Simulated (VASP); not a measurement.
A run of VASP 6.6.1 is set up as follows.

Contents of INCAR:

```
SYSTEM = Ag
ALGO     = Normal         ! electronic algorithm
EDIFF    = 1E-6           ! SCF threshold, eV
ENCUT    = 500            ! plane-wave cutoff, eV
GGA      = PS             ! functional
GGA_COMPAT= .False.      
ISIF     = 2              ! what is computed and relaxed
ISMEAR   = 1              ! smearing method
IVDW     = 12             ! dispersion correction
LASPH    = .True.         ! aspherical terms in the spheres
LCHARG   = .False.        ! write CHGCAR
LREAL    = .False.        ! projectors in reciprocal space
LWAVE    = .False.        ! write WAVECAR
NBANDS   = 12             ! bands
NELM     = 120            ! most SCF steps
PREC     = Accurate       ! precision mode
SIGMA    = 0.2            ! smearing width, eV
```

Contents of KPOINTS:

```
k-points
0
Gamma
  14 14 14
  0 0 0
```

The input POSCAR:

```
Ag
1.0
   -1.6556500000      1.6556500000      1.6556500000
    1.6556500000     -1.6556500000      1.6556500000
    1.6556500000      1.6556500000     -1.6556500000
Ag
1
Direct
    0.0000000000      0.0000000000      0.0000000000
```

Potentials or basis: VASP PAW PBE potentials, release 64 (Ag).

Launch:

```sh
$ cat potpaw_PBE.64/Ag/POTCAR > POTCAR
$ mpirun -np 1 vasp_std > vasp.out
```

**Question.** Estimate the band gap on the k mesh.

**Answer.** Zero (an odd number of electrons rules out a gap without spin polarisation).

**Question.** Predict the pressure.

**Answer.** -11.8 GPa.

Caveat: three body term missing; the cell stands under tension; the PAW data sets were made with another functional, which shifts forces and pressure a little.

The PBEsol+D3(BJ) single point behind this took 12 s of wall time on one MPI rank of Intel Xeon 8481C. The host was shared, so the time is rough.
